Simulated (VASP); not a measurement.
**AgB2: relaxation of shape and atoms at fixed volume with BLYP+D3(BJ)**

Crystal: AgB2.

```
Ag B
1.0
     2.93095    0.00000    0.00000
    -1.46547    2.53827    0.00000
     0.00000    0.00000    3.80180
Ag B
1 2
Direct
  0.00000 0.00000 0.00000
  0.33333 0.66667 0.50000
  0.66667 0.33333 0.50000
```

```yaml
Program: VASP 6.6.1
Task: relaxation of shape and atoms at fixed volume
Functional: BLYP
Dispersion: D3(BJ)
Potentials_or_basis: VASP PAW PBE potentials, release 64 (Ag, B)
Cutoff: 600 eV
k_mesh: 10 × 10 × 8
Occupations: gaussian, width 0.05 eV
Spin: no spin polarisation
Dipole_correction: no
Further_INCAR_settings: ALGO = Normal; EDIFF = 1e-06; IBRION = 2; EDIFFG = -0.04; NSW = 60; ISIF = 4
```

The energy gained by relaxing is 4.0 meV/atom and the ionic steps are 3. The pressure after relaxing is 19.3 GPa, the band gap on the k mesh is zero (an odd number of electrons rules out a gap without spin polarisation) and the dispersion energy per atom is -0.809 eV.

Step by step:
```tsv
step	energy change (eV)	largest force (eV/Å)	pressure (GPa)	volume (Å³)
1	0.0000	0.0000	18.10	28.28
2	-0.0113	0.0000	18.97	28.28
3	-0.0121	0.0000	19.31	28.28
```

Final structure:
```yaml
crystal:
  lattice:
    - [2.90427, 0.00000, 0.00000]
    - [-1.45214, 2.51518, 0.00000]
    - [0.00000, 0.00000, 3.87195]
  atoms:
    - { symbol: Ag, position: [0.00000, 0.00000, 0.00000] }
    - { symbol: B, position: [0.33333, 0.66667, 0.50000] }
    - { symbol: B, position: [0.66667, 0.33333, 0.50000] }
```

Levels at points of the mesh, in eV from the Fermi level:
```csv
k point,band 5,band 6,band 7,band 8,band 9,band 10,band 11,band 12
"(0.00, 0.00, 0.00)",-4.19,-4.19,-4.12,1.29,1.29,1.95,8.02,8.02
"(0.50, 0.00, 0.00)",-4.53,-3.52,-2.70,-1.98,2.65,3.44,4.32,6.87
"(0.00, 0.00, 0.50)",-5.22,-4.37,-4.37,0.88,0.88,8.52,9.47,9.47
"(0.50, 0.00, 0.50)",-4.33,-3.51,-2.89,-2.53,-0.32,1.67,7.23,10.33
```

It used 88 s of CPU time on 1 thread of Intel(R) Xeon(R) Processor (Emerald Rapids) (shared host).

Caveat: the PAW data sets were made with another functional, which shifts forces and pressure a little; an odd number of electrons without spin polarisation forces a metal; a magnetic or distorted state may lie lower.
